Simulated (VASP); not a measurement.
## GaP: single point with PBE

The system is GaP, a slab with vacuum.

```
Ga P
1.0
     3.70200    0.00000    0.00000
    -1.85100    3.20603    0.00000
     0.00000    0.00000   28.00000
Ga P
1 1
Direct
  0.33333 0.66667 0.50766
  0.66667 0.33333 0.49234
```

```
Program             : VASP 6.6.1
Task                : single point
Functional          : PBE
Potentials or basis : VASP PAW PBE potentials, release 64 (Ga_d, P)
Cutoff              : 400 eV
k mesh              : 9 × 9 × 1
Occupations         : gaussian, width 0.02 eV
Spin                : no spin polarisation
```

```yaml
Largest_force: 0.347 eV/Å
Band_gap_on_the_k_mesh: 2.24 eV
```

Forces in eV/Å, atoms in the order of the input:
```
Ga   0.000  0.000  0.347
P    0.000  0.000 -0.347
```

Levels at points of the mesh, in eV from the valence-band top:
```csv
k point,band 5,band 6,band 7,band 8,band 9,band 10,band 11,band 12,band 13,band 14
"(0.00, 0.00, 0.00)",-14.21,-11.46,-2.64,-0.09,-0.09,2.89,3.84,4.93,5.24,5.30
```

Wall time 120 s on 1 thread of Intel(R) Xeon(R) Processor (Emerald Rapids) (shared host), peak memory 0.33 GiB.
